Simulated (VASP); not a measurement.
# BN (P6_3mc) in VASP: single point with PBE

Aim: the single point of BN with PBE.

Everything below comes from runs of VASP 6.6.1. Logs are shortened: lines on timing, memory, paths and dates and some standing lists are left out, and cuts for length are marked.

### 1 The cell of the first run

It takes space group P6_3mc (No. 186, hexagonal). Conventional cell: a = 2.554 Å, b = 2.554 Å, c = 4.224 Å, α = 90.00°, β = 90.00°, γ = 120.00°. B (site symmetry 3m) has 4 N at 1.57 to 1.58 Å within 2.1 Å. N (site symmetry 3m) has 4 B at 1.57 to 1.58 Å within 2.1 Å.

### 2 Single point, PBE

Input file INCAR:

```
PREC = Accurate ; ENCUT = 600
EDIFF = 1E-6 ; ISMEAR = 0
SIGMA = 0.02 ; LREAL = F
LASPH = T ; NELM = 120
ALGO = Normal ; ISIF = 2
LWAVE = F ; LCHARG = F
GGA = PE ; NBANDS = 16
GGA_COMPAT = F
```

Input file KPOINTS:

```
Automatic mesh
0
Gamma
  12 12 6
```

Input file POSCAR:

```
BN
1.0
    2.5540637810      0.0000000000      0.0000000000
   -1.2770318905      2.2118841173      0.0000000000
    0.0000000000      0.0000000000      4.2238995722
B N
2 2
Direct
    0.3333333333      0.6666666667      0.0011853525
    0.6666666667      0.3333333333      0.5011853525
    0.3333333333      0.6666666667      0.3758146475
    0.6666666667      0.3333333333      0.8758146475
```

Potentials or basis: VASP PAW PBE potentials, release 64 (B, N).

Started as:

```
$ cat potpaw_PBE.64/B/POTCAR potpaw_PBE.64/N/POTCAR > POTCAR
$ mpirun -np 1 vasp_std > vasp.out
```

OUTCAR:

```text
PREC = Accurate
   ENCUT = 600
   EDIFF = 1E-6
   ISMEAR = 0
   LREAL = F
   LASPH = T
   NELM = 120
   ISIF = 2
   GGA = PE

 ion  position               nearest neighbor table
   1  0.333  0.667  0.001-   4 1.57   4 1.57   4 1.57   3 1.58
   2  0.667  0.333  0.501-   3 1.57   3 1.57   3 1.57   4 1.58
   3  0.333  0.667  0.376-   2 1.57   2 1.57   2 1.57   1 1.58
   4  0.667  0.333  0.876-   1 1.57   1 1.57   1 1.57   2 1.58

  LATTYP: Found a hexagonal cell.
 ALAT       =     2.5540637810
 C/A-ratio  =     1.6537956505

  Lattice vectors:

 A1 = (   2.5540637810,   0.0000000000,   0.0000000000)
 A2 = (  -1.2770318905,   2.2118841173,   0.0000000000)
 A3 = (   0.0000000000,   0.0000000000,   4.2238995722)

Analysis of symmetry for initial positions (statically):
=====================================================================
 Subroutine PRICEL returns:
 Original cell was already a primitive cell.

 Routine SETGRP: Setting up the symmetry group for a
 hexagonal supercell.

 Subroutine GETGRP returns: Found 12 space group operations
 (whereof  6 operations were pure point group operations)
 out of a pool of 24 trial point group operations.

The static configuration has the point symmetry C_3v.
 The point group associated with its full space group is C_6v.

Analysis of symmetry for dynamics (positions and initial velocities):
=====================================================================
 Subroutine PRICEL returns:
 Original cell was already a primitive cell.

 Routine SETGRP: Setting up the symmetry group for a
 hexagonal supercell.

 Subroutine GETGRP returns: Found 12 space group operations
 (whereof  6 operations were pure point group operations)
 out of a pool of 24 trial point group operations.

The dynamic configuration has the point symmetry C_3v.
 The point group associated with its full space group is C_6v.

 Subroutine INISYM returns: Found 12 space group operations
 (whereof  6 operations are pure point group operations),
 and found     1 'primitive' translations

----------------------------------------------------------------------------------------

                                     Primitive cell

  volume of cell :      23.8620

  direct lattice vectors                    reciprocal lattice vectors
     2.554063781  0.000000000  0.000000000     0.391532900  0.226051625  0.000000000
    -1.277031890  2.211884117  0.000000000     0.000000000  0.452103251  0.000000000
     0.000000000  0.000000000  4.223899572     0.000000000  0.000000000  0.236748053

  length of vectors
     2.554063781  2.554063781  4.223899572     0.452103251  0.452103251  0.236748053

  position of ions in fractional coordinates (direct lattice)
     0.333333333  0.666666667  0.001185353
     0.666666667  0.333333333  0.501185353
     0.333333333  0.666666667  0.375814648
     0.666666667  0.333333333  0.875814648

  ion indices of the primitive-cell ions
   primitive index   ion index
                 1           1
                 2           2
                 3           3
                 4           4

----------------------------------------------------------------------------------------

 KPOINTS: Automatic mesh

Automatic generation of k-mesh.
 Grid dimensions read from file:
 generate k-points for:   12   12    6

 Generating k-lattice:

  Cartesian coordinates                     Fractional coordinates (reciprocal lattice)
     0.032627742  0.018837635  0.000000000     0.083333333  0.000000000  0.000000000
     0.000000000  0.037675271  0.000000000     0.000000000  0.083333333  0.000000000
     0.000000000  0.000000000  0.039458009     0.000000000  0.000000000  0.166666667

  Length of vectors
     0.037675271  0.037675271  0.039458009

  Shift w.r.t. Gamma in fractional coordinates (k-lattice)
     0.000000000  0.000000000  0.000000000

 Subroutine IBZKPT returns following result:
 ===========================================

 Found     76 irreducible k-points:

 Following reciprocal coordinates:
            Coordinates               Weight
  0.000000  0.000000  0.000000      1.000000
  0.083333  0.000000  0.000000      6.000000
  0.166667 -0.000000  0.000000      6.000000
  0.250000  0.000000  0.000000      6.000000
  0.333333  0.000000  0.000000      6.000000
  0.416667  0.000000  0.000000      6.000000
[... 16 lines left out ...]
  0.250000  0.000000  0.166667     12.000000
  0.333333  0.000000  0.166667     12.000000
 [... further k-points ...]
   k-points           NKPTS =     76   k-points in BZ     NKDIM =     76   number of bands    NBANDS=     16
   number of dos      NEDOS =    301   number of ions     NIONS =      4
   total plane-waves  NPLWV =  14400
   dimension x,y,z NGX =    20 NGY =   20 NGZ =   36
   dimension x,y,z NGXF=    40 NGYF=   40 NGZF=   72
   ions per type =               2   2
   NGX,Y,Z   is equivalent  to a cutoff of  13.02, 13.02, 14.17 a.u.
   NGXF,Y,Z  is equivalent  to a cutoff of  26.04, 26.04, 28.34 a.u.
 SYSTEM =  unknown system
   PREC   = accura    normal or accurate (medium, high low for compatibility)
   ISTART =      0    job   : 0-new  1-cont  2-samecut
   ICHARG =      2    charge: 1-file 2-atom 10-const
   ISPIN  =      1    spin polarized calculation?
   LNONCOLLINEAR =      F non collinear calculations
   LSORBIT =      F    spin-orbit coupling
   LASPH  =      T    aspherical Exc in radial PAW
   ENCUT  =  600.0 eV  44.10 Ry    6.64 a.u.   5.10  5.10  8.44*2*pi/ulx,y,z
   NELM   =    120;   NELMIN=  2; NELMDL= -5     # of ELM steps
   EDIFF  = 0.1E-05   stopping-criterion for ELM
   LREAL  =      F    real-space projection
   EDIFFG = 0.1E-04   stopping-criterion for IOM
   NSW    =      0    number of steps for IOM
   IBRION =     -1    ionic relax: 0-MD 1-quasi-New 2-CG
   NFREE  =      0    steps in history (QN), initial steepest desc. (CG)
   ISIF   =      2    stress and relaxation
   ISYM   =      2    0-nonsym 1-usesym 2-fastsym
   POTIM  = 0.5000    time-step for ionic-motion
   TEBEG  =    0.0;   TEEND  =   0.0 temperature during run
   PSTRESS=    0.0 pullay stress
   NELECT =      16.0000    total number of electrons
   NUPDOWN=      -1.0000    fix difference up-down
   EMIN   =  10.00;   EMAX   =-10.00  energy-range for DOS
   EFERMI =   0.00;   METHOD = LEGACY
   ISMEAR =     0;   SIGMA  =   0.02  broadening in eV -4-tet -1-fermi 0-gaus
   EFERMI_NEDOS =   21; number of points for ismear=-14 and -15
   IALGO  =     38    algorithm
   IMIX   =      4    mixing-type and parameters
     AMIX     =   0.40;   BMIX     =  1.00
     AMIX_MAG =   1.60;   BMIX_MAG =  1.00
  volume/ion in A,a.u.               =       5.97        40.26
  Fermi-wavevector in a.u.,A,eV,Ry     =   1.432888  2.707766 27.935049  2.053168
  Thomas-Fermi vector in A             =   2.552466
   LORBIT       =      0    0 simple, 1 ext, 2 COOP (PROOUT), +10 PAW based schemes
   GGA     = PE    functional components
   LHFCALC =     F    Hartree Fock is set to
   AEXX    =    0.0000 exact exchange contribution
   IVDW    =     0    specifies the selected vdW correction
   LEPSILON=     F    determine dielectric tensor
   LRPA    =     F    only Hartree local field effects (RPA)
 non-spin polarized calculation
 Gauss-broadening in eV      SIGMA  =   0.02
  energy-cutoff  :      600.00
  volume of cell :       23.86
 maximum number of plane-waves:       807
   NGX = 11   NGY = 11   NGZ = 17

 number of electron      16.0000003 magnetization

 Free energy of the ion-electron system (eV)
  ---------------------------------------------------
  ext. energy  EPLUGINS =         0.00000000
  ---------------------------------------------------
  free energy    TOTEN  =       -34.83985727 eV

  energy without entropy =      -34.83985727  energy(sigma->0) =      -34.83985727

 E-fermi :   7.5332     XC(G=0): -12.7641

 val. band max:        7.4347834056   @ k =   0.0000   0.0000   0.0000
 cond. band min:      12.6450694438   @ k =   0.3333   0.3333   0.0000
 fundamental gap:      5.2102860383
 Fermi energy:         7.5332216827

 k-point     1 :       0.0000    0.0000    0.0000
  band No.  band energies     occupation
      1     -12.8569      2.00000
      2      -8.7479      2.00000
      3      -3.3893      2.00000
      4       5.3311      2.00000
      5       5.3311      2.00000
      6       7.1736      2.00000
[... 8 lines left out ...]
     15      19.2632      0.00000
     16      23.5300      0.00000

 k-point     2 :       0.0833    0.0000    0.0000
  band No.  band energies     occupation
      1     -12.7070      2.00000
      2      -8.6331      2.00000
      3      -3.2405      2.00000
      4       4.6428      2.00000
      5       5.0515      2.00000
      6       6.8619      2.00000
[... 8 lines left out ...]
     15      19.6990      0.00000
     16      23.3064      0.00000

 k-point     3 :       0.1667   -0.0000    0.0000
  band No.  band energies     occupation
      1     -12.2620      2.00000
      2      -8.3049      2.00000
      3      -2.7999      2.00000
      4       2.9897      2.00000
      5       4.3947      2.00000
      6       5.4547      2.00000
[... 8 lines left out ...]
     15      20.8328      0.00000
     16      22.6649      0.00000

 k-point     4 :       0.2500    0.0000    0.0000
  band No.  band energies     occupation
      1     -11.5393      2.00000
      2      -7.8257      2.00000
      3      -2.0887      2.00000
      4       1.0336      2.00000
      5       3.6590      2.00000
      6       3.6975      2.00000
[... 8 lines left out ...]
     15      22.2991      0.00000
     16      22.7345      0.00000
[... 324 lines left out ...]
 k-point    22 :       0.1667   -0.0000    0.1667
  band No.  band energies     occupation
      1     -12.1002      2.00000
      2      -8.8247      2.00000
      3      -2.0181      2.00000
      4       3.1336      2.00000
      5       4.5250      2.00000
      6       5.0169      2.00000
[... 8 lines left out ...]
     15      20.5215      0.00000
     16      22.6309      0.00000

 k-point    23 :       0.2500    0.0000    0.1667
  band No.  band energies     occupation
      1     -11.3826      2.00000
      2      -8.2870      2.00000
      3      -1.4528      2.00000
      4       1.2519      2.00000
      5       3.2667      2.00000
      6       3.7966      2.00000
[... 8 lines left out ...]
     15      21.9674      0.00000
     16      22.8047      0.00000

 k-point    24 :       0.3333    0.0000    0.1667
  band No.  band energies     occupation
      1     -10.4344      2.00000
      2      -7.7111      2.00000
      3      -1.3105      2.00000
      4       0.1291      2.00000
      5       1.5009      2.00000
      6       3.1818      2.00000
[... 8 lines left out ...]
     15      23.3381      0.00000
     16      23.5884      0.00000

 [... further k-points ...]

------------------------ aborting loop because EDIFF is reached ----------------------------------------

  FORCE on cell =-STRESS in cart. coord.  units (eV):
  Direction    XX          YY          ZZ          XY          YZ          ZX
  --------------------------------------------------------------------------------------
  -------------------------------------------------------------------------------------
  Total        0.0260353      0.0260353      0.0172278      0.0000000      0.0000000     -0.0000000
  in kB        1.7480947      1.7480947      1.1567337      0.0000000      0.0000000     -0.0000000
  external PRESSURE =       1.5509743 kB  Pullay stress =       0.0000000 kB

 VOLUME and BASIS-vectors are now :
 -----------------------------------------------------------------------------
  energy-cutoff  :      600.00
  volume of cell :       23.86
      direct lattice vectors                 reciprocal lattice vectors
     2.554063781  0.000000000  0.000000000     0.391532900  0.226051625  0.000000000
    -1.277031890  2.211884117  0.000000000     0.000000000  0.452103251  0.000000000
     0.000000000  0.000000000  4.223899572     0.000000000  0.000000000  0.236748053

 POSITION                                       TOTAL-FORCE (eV/Angst)
 -----------------------------------------------------------------------------------
     -0.00000      1.47459      0.00501         0.000000     -0.000000      0.003185
      1.27703      0.73729      2.11696        -0.000000      0.000000      0.003185
     -0.00000      1.47459      1.58740        -0.000000      0.000000     -0.003185
      1.27703      0.73729      3.69935         0.000000     -0.000000     -0.003185
 -----------------------------------------------------------------------------------
    total drift:                               -0.000000      0.000000     -0.000266

  FREE ENERGIE OF THE ION-ELECTRON SYSTEM (eV)
  ---------------------------------------------------
  free  energy   TOTEN  =       -34.8398572721 eV

  energy  without entropy=      -34.8398572721  energy(sigma->0) =      -34.83985727
```

Run time: 48 s. Hardware: 1 thread of Intel Xeon 8481C, shared host; peak memory 0.15 GiB.

What came out:

| Quantity | Value |
| --- | --- |
| Free energy | -34.8399 eV |
| Pressure | 0.2 GPa |
| Largest force | 0.003 eV/Å |
| Band gap on the k mesh | 5.21 eV (least direct gap 8.24 eV) |

Forces in eV/Å, atoms in the order of the input:
```
B    0.000  0.000  0.003
B    0.000  0.000  0.003
N    0.000  0.000 -0.003
N    0.000  0.000 -0.003
```

A k mesh can miss the band edges.
